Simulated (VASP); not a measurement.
# SrO (Fm-3m) in VASP: further runs

Aim: see how the results for SrO move with the level of theory and the settings. Levels: PBE, PBE+D4. Tasks: relaxation of cell and atoms, single point.

Program: VASP 6.6.1. These are calculated values, not measurements. Logs are shortened: lines on timing, memory, paths and dates and some standing lists are left out, and cuts for length are marked.

### 1 The cell of the first run

The structure is cubic, space group Fm-3m (No. 225). Conventional cell: a = 5.133 Å, b = 5.133 Å, c = 5.133 Å, α = 90.00°, β = 90.00°, γ = 90.00°. Within 3.4 Å of Sr (site symmetry m-3m) lie 6 O at 2.57 Å. Within 3.4 Å of O (site symmetry m-3m) lie 6 Sr at 2.57 Å.

### 2 Relaxation of cell and atoms, PBE

INCAR

```
SYSTEM = SrO
PREC     = Accurate       ! precision mode
ENCUT    = 600            ! plane-wave cutoff, eV
EDIFF    = 1E-7           ! SCF threshold, eV
ISMEAR   = 0              ! smearing method
SIGMA    = 0.01           ! smearing width, eV
LREAL    = .FALSE.        ! projectors in reciprocal space
LASPH    = .TRUE.         ! aspherical terms in the spheres
NELM     = 120            ! most SCF steps
ALGO     = Normal         ! electronic algorithm
ISIF     = 3              ! what is computed and relaxed
LWAVE    = .FALSE.        ! write WAVECAR
LCHARG   = .FALSE.        ! write CHGCAR
GGA      = PE             ! functional
IBRION   = 2              ! ionic algorithm
NSW      = 50             ! ionic steps
EDIFFG   = -0.01          ! ionic threshold
GGA_COMPAT= .FALSE.      
NELMIN   = 4
```

KPOINTS

```
regular mesh
0
G
  6 6 6
  0 0 0
```

POSCAR

```
SrO
1.0
    0.0000000000      2.5663000000      2.5663000000
    2.5663000000      0.0000000000      2.5663000000
    2.5663000000      2.5663000000      0.0000000000
Sr O
1 1
Direct
    0.5000000000      0.5000000000      0.5000000000
    0.0000000000      0.0000000000      0.0000000000
```

Potentials or basis: VASP PAW PBE potentials, release 64 (Sr_sv, O).

The run is started by

```sh
cat potpaw_PBE.64/Sr_sv/POTCAR potpaw_PBE.64/O/POTCAR > POTCAR
mpirun -np 1 vasp_std > vasp.out
```

OUTCAR:

```text
SYSTEM = SrO
   PREC = Accurate
   ENCUT = 600
   EDIFF = 1E-7
   ISMEAR = 0
   LREAL = .FALSE.
   LASPH = .TRUE.
   NELM = 120
   ISIF = 3
   GGA = PE
   IBRION = 2
   NSW = 50
   EDIFFG = -0.01
   NELMIN = 4

 ion  position               nearest neighbor table
   1  0.500  0.500  0.500-   2 2.57   2 2.57   2 2.57   2 2.57   2 2.57   2 2.57
   2  0.000  0.000  0.000-   1 2.57   1 2.57   1 2.57   1 2.57   1 2.57   1 2.57

  LATTYP: Found a face centered cubic cell.
 ALAT       =     5.1326000000

  Lattice vectors:

 A1 = (   0.0000000000,   2.5663000000,   2.5663000000)
 A2 = (   2.5663000000,   0.0000000000,   2.5663000000)
 A3 = (   2.5663000000,   2.5663000000,   0.0000000000)

Analysis of symmetry for initial positions (statically):
=====================================================================
 Subroutine PRICEL returns:
 Original cell was already a primitive cell.

 Routine SETGRP: Setting up the symmetry group for a
 face centered cubic supercell.

 Subroutine GETGRP returns: Found 48 space group operations
 (whereof 48 operations were pure point group operations)
 out of a pool of 48 trial point group operations.

The static configuration has the point symmetry O_h .

Analysis of symmetry for dynamics (positions and initial velocities):
=====================================================================
 Subroutine PRICEL returns:
 Original cell was already a primitive cell.

 Routine SETGRP: Setting up the symmetry group for a
 face centered cubic supercell.

 Subroutine GETGRP returns: Found 48 space group operations
 (whereof 48 operations were pure point group operations)
 out of a pool of 48 trial point group operations.

The dynamic configuration has the point symmetry O_h .

 Subroutine INISYM returns: Found 48 space group operations
 (whereof 48 operations are pure point group operations),
 and found     1 'primitive' translations

----------------------------------------------------------------------------------------

                                     Primitive cell

  volume of cell :      33.8028

  direct lattice vectors                    reciprocal lattice vectors
     0.000000000  2.566300000  2.566300000    -0.194833028  0.194833028  0.194833028
     2.566300000  0.000000000  2.566300000     0.194833028 -0.194833028  0.194833028
     2.566300000  2.566300000  0.000000000     0.194833028  0.194833028 -0.194833028

  length of vectors
     3.629296265  3.629296265  3.629296265     0.337460704  0.337460704  0.337460704

  position of ions in fractional coordinates (direct lattice)
     0.500000000  0.500000000  0.500000000
     0.000000000  0.000000000  0.000000000

  ion indices of the primitive-cell ions
   primitive index   ion index
                 1           1
                 2           2

----------------------------------------------------------------------------------------

 KPOINTS: regular mesh

Automatic generation of k-mesh.
 Grid dimensions read from file:
 generate k-points for:    6    6    6

 Generating k-lattice:

  Cartesian coordinates                     Fractional coordinates (reciprocal lattice)
    -0.032472171  0.032472171  0.032472171     0.166666667  0.000000000  0.000000000
     0.032472171 -0.032472171  0.032472171     0.000000000  0.166666667  0.000000000
     0.032472171  0.032472171 -0.032472171     0.000000000  0.000000000  0.166666667

  Length of vectors
     0.056243451  0.056243451  0.056243451

  Shift w.r.t. Gamma in fractional coordinates (k-lattice)
     0.000000000  0.000000000  0.000000000

 Subroutine IBZKPT returns following result:
 ===========================================

 Found     16 irreducible k-points:

 Following reciprocal coordinates:
            Coordinates               Weight
  0.000000  0.000000  0.000000      1.000000
  0.166667  0.000000  0.000000      8.000000
  0.333333  0.000000  0.000000      8.000000
  0.500000  0.000000  0.000000      4.000000
  0.166667  0.166667  0.000000      6.000000
  0.333333  0.166667  0.000000     24.000000
[... 8 lines left out ...]
 -0.333333  0.333333  0.166667     24.000000
 -0.333333  0.500000  0.166667     12.000000
   k-points           NKPTS =     16   k-points in BZ     NKDIM =     16   number of bands    NBANDS=     12
   number of dos      NEDOS =    301   number of ions     NIONS =      2
   total plane-waves  NPLWV =  27000
   dimension x,y,z NGX =    30 NGY =   30 NGZ =   30
   dimension x,y,z NGXF=    60 NGYF=   60 NGZF=   60
   ions per type =               1   1
   NGX,Y,Z   is equivalent  to a cutoff of  13.74, 13.74, 13.74 a.u.
   NGXF,Y,Z  is equivalent  to a cutoff of  27.48, 27.48, 27.48 a.u.
 SYSTEM =  SrO
   PREC   = accura    normal or accurate (medium, high low for compatibility)
   ISTART =      0    job   : 0-new  1-cont  2-samecut
   ICHARG =      2    charge: 1-file 2-atom 10-const
   ISPIN  =      1    spin polarized calculation?
   LNONCOLLINEAR =      F non collinear calculations
   LSORBIT =      F    spin-orbit coupling
   LASPH  =      T    aspherical Exc in radial PAW
   ENCUT  =  600.0 eV  44.10 Ry    6.64 a.u.   7.25  7.25  7.25*2*pi/ulx,y,z
   NELM   =    120;   NELMIN=  4; NELMDL= -5     # of ELM steps
   EDIFF  = 0.1E-06   stopping-criterion for ELM
   LREAL  =      F    real-space projection
   EDIFFG = -.1E-01   stopping-criterion for IOM
   NSW    =     50    number of steps for IOM
   IBRION =      2    ionic relax: 0-MD 1-quasi-New 2-CG
   NFREE  =      1    steps in history (QN), initial steepest desc. (CG)
   ISIF   =      3    stress and relaxation
   ISYM   =      2    0-nonsym 1-usesym 2-fastsym
   POTIM  = 0.5000    time-step for ionic-motion
   TEBEG  =    0.0;   TEEND  =   0.0 temperature during run
   PSTRESS=    0.0 pullay stress
   NELECT =      16.0000    total number of electrons
   NUPDOWN=      -1.0000    fix difference up-down
   EMIN   =  10.00;   EMAX   =-10.00  energy-range for DOS
   EFERMI =   0.00;   METHOD = LEGACY
   ISMEAR =     0;   SIGMA  =   0.01  broadening in eV -4-tet -1-fermi 0-gaus
   EFERMI_NEDOS =   21; number of points for ismear=-14 and -15
   IALGO  =     38    algorithm
   IMIX   =      4    mixing-type and parameters
     AMIX     =   0.40;   BMIX     =  1.00
     AMIX_MAG =   1.60;   BMIX_MAG =  1.00
  volume/ion in A,a.u.               =      16.90       114.06
  Fermi-wavevector in a.u.,A,eV,Ry     =   1.275843  2.410995 22.147245  1.627777
  Thomas-Fermi vector in A             =   2.408533
   LORBIT       =      0    0 simple, 1 ext, 2 COOP (PROOUT), +10 PAW based schemes
   GGA     = PE    functional components
   LHFCALC =     F    Hartree Fock is set to
   AEXX    =    0.0000 exact exchange contribution
   IVDW    =     0    specifies the selected vdW correction
   LEPSILON=     F    determine dielectric tensor
   LRPA    =     F    only Hartree local field effects (RPA)
 conjugate gradient relaxation of ions
 non-spin polarized calculation
 Gauss-broadening in eV      SIGMA  =   0.01
  energy-cutoff  :      600.00
  volume of cell :       33.80
 maximum number of plane-waves:      1158
 NGX is ok and might be reduce to    30

--------------------------------------- Ionic step        1  -------------------------------------------

 number of electron      15.9999997 magnetization

 Free energy of the ion-electron system (eV)
  ---------------------------------------------------
  ext. energy  EPLUGINS =         0.00000000
  ---------------------------------------------------
  free energy    TOTEN  =       -12.03867887 eV

  energy without entropy =      -12.03867887  energy(sigma->0) =      -12.03867887

 E-fermi :   1.7325     XC(G=0): -10.0520

 val. band max:        1.6884409328   @ k =   0.0000   0.0000   0.0000
 cond. band min:       4.9510351980   @ k =   0.5000   0.5000   0.0000
 fundamental gap:      3.2625942652
 Fermi energy:         1.7324611858

 k-point     1 :       0.0000    0.0000    0.0000
  band No.  band energies     occupation
      1     -30.6809      2.00000
      2     -13.4086      2.00000
      3     -12.3130      2.00000
      4     -12.3130      2.00000
      5     -12.3130      2.00000
      6       1.6884      2.00000
      7       1.6884      2.00000
      8       1.6884      2.00000
      9       5.7119      0.00000
     10       7.9120      0.00000
     11       7.9120      0.00000
     12       7.9120      0.00000

 k-point     2 :       0.1667    0.0000    0.0000
  band No.  band energies     occupation
      1     -30.6460      2.00000
      2     -13.9714      2.00000
      3     -12.3340      2.00000
      4     -12.3340      2.00000
      5     -11.8357      2.00000
      6       0.9644      2.00000
      7       1.3568      2.00000
      8       1.3568      2.00000
      9       6.8657      0.00000
     10       7.7141      0.00000
     11       8.4491      0.00000
     12       8.4491      0.00000
[... 257 lines left out ...]
 VOLUME and BASIS-vectors are now :
 -----------------------------------------------------------------------------
  energy-cutoff  :      600.00
  volume of cell :       35.82
      direct lattice vectors                 reciprocal lattice vectors
     0.000000000  2.616331416  2.616331416    -0.191107287  0.191107287  0.191107287
     2.616331416  0.000000000  2.616331416     0.191107287 -0.191107287  0.191107287
     2.616331416  2.616331416 -0.000000000     0.191107287  0.191107287 -0.191107287

 POSITION                                       TOTAL-FORCE (eV/Angst)
 -----------------------------------------------------------------------------------
      2.61633      2.61633      2.61633         0.000000      0.000000     -0.000000
      2.61633      5.23266      2.61633        -0.000000      0.000000      0.000000
 -----------------------------------------------------------------------------------
    total drift:                               -0.000000     -0.000000      0.000000

  FREE ENERGIE OF THE ION-ELECTRON SYSTEM (eV)
  ---------------------------------------------------
  free  energy   TOTEN  =       -12.0526442249 eV

  energy  without entropy=      -12.0526442249  energy(sigma->0) =      -12.05264422

--------------------------------------- Ionic step        3  -------------------------------------------

 number of electron      16.0000001 magnetization

 Free energy of the ion-electron system (eV)
  ---------------------------------------------------
  ext. energy  EPLUGINS =         0.00000000
  ---------------------------------------------------
  free energy    TOTEN  =       -12.05512069 eV

  energy without entropy =      -12.05512069  energy(sigma->0) =      -12.05512069

 E-fermi :   1.5663     XC(G=0):  -9.8577

 val. band max:        1.4969965734   @ k =   0.0000   0.0000   0.0000
 cond. band min:       4.7799888199   @ k =   0.5000   0.5000   0.0000
 fundamental gap:      3.2829922465
 Fermi energy:         1.5663372184

 k-point     1 :       0.0000    0.0000    0.0000
  band No.  band energies     occupation
      1     -31.0205      2.00000
      2     -13.5480      2.00000
      3     -12.6934      2.00000
      4     -12.6934      2.00000
      5     -12.6934      2.00000
      6       1.4970      2.00000
      7       1.4970      2.00000
      8       1.4970      2.00000
      9       5.2289      0.00000
     10       7.6271      0.00000
     11       7.6271      0.00000
     12       7.6271      0.00000

 k-point     2 :       0.1667    0.0000    0.0000
  band No.  band energies     occupation
      1     -30.9915      2.00000
      2     -14.1105      2.00000
      3     -12.7126      2.00000
      4     -12.7126      2.00000
      5     -12.2041      2.00000
      6       0.7914      2.00000
      7       1.1897      2.00000
      8       1.1897      2.00000
      9       6.3585      0.00000
     10       7.4281      0.00000
     11       8.1391      0.00000
     12       8.1391      0.00000
[... 221 lines left out ...]
 VOLUME and BASIS-vectors are now :
 -----------------------------------------------------------------------------
  energy-cutoff  :      600.00
  volume of cell :       35.23
      direct lattice vectors                 reciprocal lattice vectors
     0.000000000  2.601944731  2.601944731    -0.192163959  0.192163959  0.192163959
     2.601944731  0.000000000  2.601944731     0.192163959 -0.192163959  0.192163959
     2.601944731  2.601944731 -0.000000000     0.192163959  0.192163959 -0.192163959

 POSITION                                       TOTAL-FORCE (eV/Angst)
 -----------------------------------------------------------------------------------
      2.60194      2.60194      2.60194         0.000000      0.000000     -0.000000
      0.00000      0.00000      0.00000        -0.000000     -0.000000      0.000000
 -----------------------------------------------------------------------------------
    total drift:                               -0.000000      0.000000      0.000000

  FREE ENERGIE OF THE ION-ELECTRON SYSTEM (eV)
  ---------------------------------------------------
  free  energy   TOTEN  =       -12.0551206909 eV

  energy  without entropy=      -12.0551206909  energy(sigma->0) =      -12.05512069

 reached required accuracy - stopping structural energy minimisation
```

It took 30 s on 1 thread of Intel Xeon 8481C, shared host; peak memory 0.17 GiB.

What came out:

```
Free energy                           : -12.0551 eV
Relaxed volume                        : 17.62 Å³/atom
Relaxed cell                          : a = 3.680 Å, b = 3.680 Å, c = 3.680 Å, α = 60.00°, β = 60.00°, γ = 60.00°
Space group after relaxing (to 0.1 Å) : Fm-3m (No. 225)
Energy gained by relaxing             : 8.2 meV/atom
Ionic steps                           : 3
Pressure after relaxing               : 0.0 GPa
Band gap on the k mesh                : 3.28 eV (least direct gap 3.39 eV)
```

Step by step:
| step | energy change (eV) | largest force (eV/Å) | pressure (GPa) | volume (Å³) |
| --- | --- | --- | --- | --- |
| 1 | 0.0000 | 0.0000 | 3.83 | 33.80 |
| 2 | -0.0140 | 0.0000 | -1.33 | 35.82 |
| 3 | -0.0164 | 0.0000 | 0.01 | 35.23 |

Final structure:
```
Sr O
1.0
     0.00000    2.60194    2.60194
     2.60194    0.00000    2.60194
     2.60194    2.60194    0.00000
Sr O
1 1
Cartesian
  2.6019 2.6019 2.6019
  0.0000 0.0000 0.0000
```

A k mesh can miss the band edges. Zero-point motion and thermal expansion aren't in these numbers.

### 3 Relaxation of cell and atoms, PBE+D4

INCAR

```
SYSTEM = SrO
PREC = Accurate ; ENCUT = 600
EDIFF = 1E-7 ; ISMEAR = 0
SIGMA = 0.01 ; LREAL = .False.
LASPH = .True. ; NELM = 120
ALGO = Normal ; ISIF = 3
LWAVE = .False. ; LCHARG = .False.
GGA = PE ; IVDW = 13
IBRION = 2 ; NSW = 50
EDIFFG = -0.01 ; GGA_COMPAT = .False.
NELMIN = 4
```

KPOINTS

```
regular mesh
0
Gamma
  6 6 6
  0 0 0
```

POSCAR is that of step 2.

Potentials or basis: VASP PAW PBE potentials, release 64 (Sr_sv, O).

The run is started by

```sh
cat potpaw_PBE.64/Sr_sv/POTCAR potpaw_PBE.64/O/POTCAR > POTCAR
mpirun -np 1 vasp_std > vasp.out
```

It took 32 s on 1 thread of Intel Xeon 8481C, shared host; peak memory 0.18 GiB.

It converged, with:

```yaml
Free_energy: -12.3870 eV
Relaxed_volume: 17.28 Å³/atom
Relaxed_cell: a = 3.656 Å, b = 3.656 Å, c = 3.656 Å, α = 60.00°, β = 60.00°, γ = 60.00°
Space_group_after_relaxing_to_0.1_Å: Fm-3m (No. 225)
Energy_gained_by_relaxing: 2.3 meV/atom
Ionic_steps: 3
Pressure_after_relaxing: 0.0 GPa
Band_gap_on_the_k_mesh: 3.27 eV (least direct gap 3.37 eV)
Dispersion_energy_per_atom: -0.168 eV
```

The path:
```tsv
step	energy change (eV)	largest force (eV/Å)	pressure (GPa)	volume (Å³)
1	0.0000	0.0000	2.04	33.80
2	-0.0039	0.0000	-0.76	34.87
3	-0.0047	0.0000	0.01	34.56
```

Final structure:
```xyz
2
Lattice="0.0000 2.5852 2.5852 2.5852 0.0000 2.5852 2.5852 2.5852 0.0000" Properties=species:S:1:pos:R:3 pbc="T T T"
Sr    2.5852    2.5852    2.5852
O     0.0000    0.0000    0.0000
```

Levels at points of the mesh, in eV from the valence-band top:
| k point | band 4 | band 5 | band 6 | band 7 | band 8 | band 9 | band 10 | band 11 | band 12 |
| --- | --- | --- | --- | --- | --- | --- | --- | --- | --- |
| (0.00, 0.00, 0.00) | -14.10 | -14.10 | 0.00 | 0.00 | 0.00 | 3.87 | 6.17 | 6.17 | 6.17 |
| (0.50, 0.00, 0.00) | -14.18 | -12.92 | -2.14 | -1.11 | -1.11 | 6.48 | 8.32 | 8.75 | 8.75 |
| (0.50, 0.50, 0.00) | -14.45 | -14.45 | -0.46 | -0.10 | -0.10 | 3.27 | 7.68 | 10.07 | 10.24 |

[end of part 1 of 2]
